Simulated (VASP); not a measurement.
The system is Si4Sn.

```
Si Sn
1.0
     2.62941    1.51809    4.13081
    -2.62941    1.51809    4.13081
     0.00000   -3.03618    4.13081
Si Sn
4 1
Direct
  0.00000 0.00000 0.50000
  0.50000 0.00000 0.00000
  0.00000 0.50000 0.00000
  0.00000 0.00000 0.00000
  0.50000 0.50000 0.50000
```

The cell was generated, and may not be a known phase.

| Property | Result |
| --- | --- |
| Program | VASP 6.6.1 |
| Task | relaxation of cell and atoms |
| Functional | PBE |
| Potentials or basis | VASP PAW PBE potentials, release 64 (Si, Sn_d) |
| Cutoff | 500 eV |
| k mesh | 4 × 4 × 4 |
| Occupations | gaussian, width 0.2 eV |
| Spin | no spin polarisation |

At the start: pressure 8.3 GPa; volume 19.79 Å³/atom.

Task: Where does the relaxation end?

Result: Over 8 steps the energy falls by 219.0 meV/atom and the volume is 20.28 Å³/atom (+2.5 %); space group R-3m (No. 166, to 0.1 Å) before and after.

Step by step:
```csv
step,energy change (eV),largest force (eV/Å),pressure (GPa),volume (Å³)
1,0.0000,0.0000,8.25,98.93
2,-0.7075,0.0000,-4.12,113.69
3,-0.7148,0.0000,-3.01,111.79
4,-0.9209,0.0000,-2.00,106.99
5,-0.8754,0.0000,7.74,92.33
6,-1.0773,0.0000,0.83,100.55
7,-1.0793,0.0000,1.38,99.69
8,-1.0952,0.0000,-0.04,101.40
```

Final structure:
```
Si Sn
1.0
     2.89818    1.67326    3.48492
    -2.89818    1.67326    3.48492
     0.00000   -3.34653    3.48492
Si Sn
4 1
Direct
  0.00000 0.00000 0.50000
  0.50000 0.00000 0.00000
  0.00000 0.50000 0.00000
  0.00000 0.00000 0.00000
  0.50000 0.50000 0.50000
```

Caveat: the k points lie up to 0.35 Å⁻¹ apart in the final cell, too coarse for converged energies and pressures of a metal.

Run time: the PBE cell relaxation behind this (5 atoms in its input) needed 4.4 min of wall time on one MPI rank of Intel Xeon 8481C. Launch command: `mpirun -np 1 vasp_std > vasp.out`. The host was shared with other jobs.
